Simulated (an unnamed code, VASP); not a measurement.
# Two plane-wave programs on Ir4Ru

```
Ru Ir
1.0
    -3.04885    3.04885    1.92836
     3.04885   -3.04885    1.92836
     3.04885    3.04885   -1.92836
Ru Ir
1 4
Direct
  0.50000 0.50000 0.00000
  0.10130 0.70112 0.80242
  0.70112 0.89870 0.59982
  0.29888 0.10130 0.40018
  0.89870 0.29888 0.19758
```

Alike in both runs: functional PBE; k mesh 12 × 12 × 12; occupations gaussian, width 0.1 eV; no spin polarisation.

The unnamed code relaxed the structure, and its values are those at the end. VASP's run is a single point on that final structure, the one shown.

```csv
,VASP,unnamed code
version,VASP 6.6.1,unnamed code
potentials or method,"VASP PAW PBE potentials, release 64 (Ru_pv, Ir)","scalar-relativistic, plane waves, PAW"
plane-wave cutoff (eV),520,420
valence electrons in the cell,50,84
```

The unnamed code gave:

* gap on the k mesh at the Fermi level (eV): none
* pressure (GPa): 0.0
* rms of the force components (eV/Å): 0.001

Question: Estimate VASP's values.

Answer: gap on the k mesh at the Fermi level (eV): none; pressure (GPa): 0.4; rms of the force components (eV/Å): 0.005.

A gap of «none» marks a metal or a gap that the smearing closes. With one functional, cell and mesh, what is left measures potentials, basis and numerics. VASP's potentials hold 50 valence electrons a cell and the unnamed code's 84, so a difference there can come from the potentials and not from the codes.

Neither program's run includes spin-orbit coupling.

Cost of the runs:

- unnamed code: 190 s of wall time on 1 thread of an Intel Xeon at 2.7 GHz, started by `dft run input.yaml --threads 1 --pin off --max-ram 2560MiB --backend cpu --events-out ev --progress --plain --runs-dir out`.

Each run was timed once on a host shared with other jobs, which can slow it. The unnamed code's time covers its whole relaxation, of 4 steps. The unnamed code was a development build.
